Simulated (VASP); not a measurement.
Wanted: the native input for a VASP 6.6.1 run.

* Task: single point
* Functional: r2SCAN
* Potentials or basis: VASP PAW PBE potentials, release 64 (Al, Ru_pv)
* Cutoff: 520 eV
* k mesh: 10 × 10 × 12
* Occupations: gaussian, width 0.1 eV
* Spin: no spin polarisation
* Dipole correction: no
* Further INCAR settings: ALGO = Normal; EDIFF = 1e-06; NBANDS = 17

Al2Ru:

```xyz
3
Lattice="-1.5808 1.5970 4.2558 1.5464 -1.5467 4.2245 1.5614 1.5274 -4.2372" Properties=species:S:1:pos:R:3 pbc="T T T"
Al    0.0809   -0.0211    5.5438
Al    0.1119   -0.0253    2.7569
Ru    0.0212    0.0409   -0.1098
```

One way to write it, as run:

POSCAR

```
Al2Ru
1.0
   -1.5807629707      1.5969807111      4.2558240651
    1.5463810982     -1.5467208207      4.2245396220
    1.5614469953      1.5274048453     -4.2372475064
Al Ru
2 1
Direct
    0.6367552543      0.6869735162      0.0161113137
    0.3120922035      0.3647170365      0.0264437770
    0.0003896391     -0.0061878737      0.0201273540
```

INCAR.step1

```
PREC = Accurate
ENCUT = 520
ISMEAR = 0
SIGMA = 0.1
LREAL = F
LASPH = T
NELM = 80
NBANDS = 17
GGA = PE
ALGO = Normal
EDIFF = 1E-4
LWAVE = T
LCHARG = F
```

INCAR.step2

```
PREC = Accurate
ENCUT = 520
EDIFF = 1E-6
ISMEAR = 0
SIGMA = 0.1
LREAL = F
LASPH = T
NELM = 80
ALGO = Normal
ISIF = 2
LWAVE = F
LCHARG = F
METAGGA = R2SCAN
LMIXTAU = T
NBANDS = 17
ISTART = 1
```

KPOINTS

```
Automatic mesh
0
Gamma
  10 10 12
```

Potentials or basis: VASP PAW PBE potentials, release 64 (Al, Ru_pv).

Command:

```bash
$ cat potpaw_PBE.64/Al/POTCAR potpaw_PBE.64/Ru_pv/POTCAR > POTCAR
$ cp INCAR.step1 INCAR
$ mpirun -np 1 vasp_std > vasp.out
$ cp INCAR.step2 INCAR
$ mpirun -np 1 vasp_std > vasp.out
```

It gave:

```yaml
Pressure: -0.1 GPa
Largest_force: 1.082 eV/Å
```

Caveat: the stress differs along the axes, from -4 to 2 GPa; the PAW data sets were made with another functional, which shifts forces and pressure a little.

Wall time 28 min on 1 thread of Intel(R) Xeon(R) Platinum 8259CL CPU @ 2.50GHz (Skylake/Cascade Lake), on a shared host, peak memory 0.53 GiB.
